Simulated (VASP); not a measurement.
Set up this calculation in VASP 6.6.1, as the native input.

```yaml
Task: single point
Functional: PBE
Dispersion: D3(BJ)
Potentials_or_basis: VASP PAW PBE potentials, release 64 (Mg, O)
Cutoff: 520 eV
k_mesh: 9 × 9 × 1
Occupations: gaussian, width 0.05 eV
Spin: no spin polarisation
Dipole_correction: yes
Further_INCAR_settings: ALGO = Normal; EDIFF = 1e-06; NBANDS = 16; NELMDL = -8
```

The structure of MgO lies in POSCAR:

```
MgO
1.0
    3.2945171172      0.0000000000      0.0000000000
   -1.6472585586      2.8531355167      0.0000000000
    0.0000000000      0.0000000000     17.5000000000
Mg O
2 2
Direct
    0.3333333333      0.6666666667      0.2571428571
    1.0000000000      1.0000000000      0.5085714286
    0.6666666667      0.3333333333      0.2571428571
    0.6666666667      1.3333333333      0.5085714286
```

This cell differs from its parent crystal: layers slid over each other.

One way to write it, as run:

INCAR

```
  ALGO = Normal
  DIPOL = 0.5 0.5 0.383
  EDIFF = 1E-6
  ENCUT = 520
  GGA = PE
  GGA_COMPAT = False
  IDIPOL = 3
  ISIF = 2
  ISMEAR = 0
  IVDW = 12
  LASPH = True
  LCHARG = False
  LDIPOL = True
  LREAL = False
  LWAVE = False
  NBANDS = 16
  NELM = 120
  NELMDL = -8
  PREC = Accurate
  SIGMA = 0.05
```

KPOINTS

```
k-points
0
Gamma
  9 9 1
```

Potentials or basis: VASP PAW PBE potentials, release 64 (Mg, O).

Launch:

```sh
$ cat potpaw_PBE.64/Mg/POTCAR potpaw_PBE.64/O/POTCAR > POTCAR
$ mpirun -np 1 vasp_std > vasp.out
```

Results of the run:

```yaml
Largest_force: 0.062 eV/Å
Band_gap_on_the_k_mesh: 2.96 eV (least direct gap 3.34 eV)
Dispersion_energy_per_atom: -0.101 eV
```

Caveat: the cell differs from its parent crystal (layers slid over each other).

It took 2 min on 1 thread of Intel Xeon 8481C, with other jobs on the host, peak memory 0.32 GiB.
